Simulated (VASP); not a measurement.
Input of a VASP 6.6.1 run:

Contents of POSCAR:

```
MoS2
1.0
    3.2793860102      0.0000000000      0.0000000000
   -1.6396930051      2.8400315937      0.0000000000
    0.0000000000      0.0000000000     30.5725179208
Mo S
1 2
Direct
    0.3333333333      0.6666666667      0.2943820337
    0.6666666667      0.3333333333      0.3442166370
    0.6666666667      0.3333333333      0.2445474304
```

File INCAR.step1:

```
ALGO = Normal
DIPOL = 0.5 0.5 0.294
EDIFF = 1E-5
ENCUT = 400
GGA = PE
GGA_COMPAT = False
IDIPOL = 3
ISIF = 2
ISMEAR = 0
LASPH = True
LCHARG = False
LDIPOL = True
LREAL = False
LWAVE = True
NBANDS = 20
NELM = 120
NELMDL = -8
PREC = Accurate
SIGMA = 0.01
```

Contents of INCAR.step2:

```
ALGO = Normal
DIPOL = 0.5 0.5 0.294
EDIFF = 1E-6
ENCUT = 400
GGA = PE
GGA_COMPAT = False
HFSCREEN = 0.2079
IDIPOL = 3
ISIF = 2
ISMEAR = 0
ISTART = 1
LASPH = True
LCHARG = False
LDIPOL = True
LHFCALC = True
LREAL = False
LWAVE = False
NBANDS = 20
NELM = 120
PREC = Accurate
PRECFOCK = Normal
SIGMA = 0.01
```

File KPOINTS:

```
k-points
0
Gamma
  6 6 1
```

Potentials or basis: VASP PAW PBE potentials, release 64 (Mo_sv, S).

Launch:

```sh
$ cat potpaw_PBE.64/Mo_sv/POTCAR potpaw_PBE.64/S/POTCAR > POTCAR
$ cp INCAR.step1 INCAR
$ mpirun -np 1 vasp_std > vasp.out
$ cp INCAR.step2 INCAR
$ mpirun -np 1 vasp_std > vasp.out
```

(1) Predict the band gap on the k mesh.

(2) What does it give for the largest force?

Results:

(1) 1.39 eV (least direct gap 1.75 eV).

(2) 0.318 eV/Å.

Caveat: the cell differs from its parent crystal (strain +3.0%); the PAW data sets were made with another functional, which shifts forces and pressure a little.

Cost: the HSE06 single point behind this (3 atoms in its input) took 30 min on one MPI rank of Intel Xeon Platinum 8375C (Ice Lake). The host was shared, so the time is rough.
